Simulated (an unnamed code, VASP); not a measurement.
**Two plane-wave programs on Si8N**

File INCAR:

```
PREC = Accurate
ENCUT = 520
EDIFF = 1E-6
ISMEAR = 0
SIGMA = 0.15
LREAL = F
LASPH = T
NELM = 120
ALGO = Normal
ISIF = 2
LWAVE = F
LCHARG = F
GGA = CA
NBANDS = 28
GGA_COMPAT = F
```

The input KPOINTS:

```
regular mesh
0
Gamma
  6 6 6
```

Contents of POSCAR:

```
Si8N
1.0
    4.6579848274      2.6892887940      1.8598059153
   -4.6579848274      2.6892887940      1.8598059153
    0.0000000000     -5.3785775880      1.8598059153
Si N
8 1
Direct
    0.0230623328      0.7214165780      0.5253456073
    0.9769376672      0.2785834220      0.4746543927
    0.7155045384      0.7155045384      0.7155045384
    0.2785834220      0.4746543927      0.9769376672
    0.4746543927      0.9769376672      0.2785834220
    0.7214165780      0.5253456073      0.0230623328
    0.2844954616      0.2844954616      0.2844954616
    0.5253456073      0.0230623328      0.7214165780
    0.7214165780     -0.2746543927     -0.7769376672
```

Input for the unnamed code:

```yaml
crystal:
  lattice:
    - [4.6579848274, 2.689288794, 1.8598059153]
    - [-4.6579848274, 2.689288794, 1.8598059153]
    - [0.0, -5.378577588, 1.8598059153]
  atoms:
    - { symbol: Si, position: [0.0230623328, 0.721416578, 0.5253456073] }
    - { symbol: Si, position: [0.9769376672, 0.278583422, 0.4746543927] }
    - { symbol: Si, position: [0.7155045384, 0.7155045384, 0.7155045384] }
    - { symbol: Si, position: [0.278583422, 0.4746543927, 0.9769376672] }
    - { symbol: Si, position: [0.4746543927, 0.9769376672, 0.278583422] }
    - { symbol: Si, position: [0.721416578, 0.5253456073, 0.0230623328] }
    - { symbol: Si, position: [0.2844954616, 0.2844954616, 0.2844954616] }
    - { symbol: Si, position: [0.5253456073, 0.0230623328, 0.721416578] }
    - { symbol: "N", position: [0.721416578, -0.2746543927, -0.7769376672] }
basis:
  ecutwfc: 420
kpoints:
  mp_grid: { grid: [6, 6, 6] }
hamiltonian:
  xc: lda
  pseudopotentials: { kind: paw, paw: { folder: soft_1 } }
scf:
  occupations: { method: gaussian, width: 0.15 }
output:
  forces: true
  stress: true
  eigenvalues: true
  write_density: true
  write_potential: true
  elf: true
  volumetric_format: npy
```

Alike in both runs: task single point; functional LDA; k mesh 6 × 6 × 6; occupations gaussian, width 0.15 eV; no spin polarisation.

|  | VASP | unnamed code |
| --- | --- | --- |
| version | VASP 6.6.1 | unnamed code |
| potentials or method | VASP PAW LDA potentials, release 64 (Si, N) | scalar-relativistic, plane waves, PAW |
| plane-wave cutoff (eV) | 520 | 420 |
| valence electrons in the cell | 37 | 37 |

```tsv
	VASP	unnamed code	unnamed code less VASP
gap on the k mesh at the Fermi level (eV)	none	none	-
pressure (GPa)	18.9	19.2	+0.31
traceless stress, the component that is largest in VASP (GPa)	-20.80	-21.18	-0.384
rms of the force components (eV/Å)	8.395	8.569	+0.1740
```

The unnamed code warns that its potentials were made for another functional, while VASP's fit it. LDA's correlation is that of Perdew and Zunger in VASP and of Perdew and Wang (1992) in the unnamed code. Atom by atom the forces differ by 0.175 eV/Å (rms over components). A gap of «none» marks a metal or a gap that the smearing closes.

Cost of the runs:

- unnamed code: 15 s of wall time on 4 threads of an Arm Neoverse V2, started by `dft run input.yaml --threads 4 --pin off --max-ram 8192MiB --backend cpu --events-out ev --progress --plain --runs-dir out`.

Each time is that of a single run on a shared host, so it is rough. A time includes anything else that the run computed. The unnamed code was a development build.
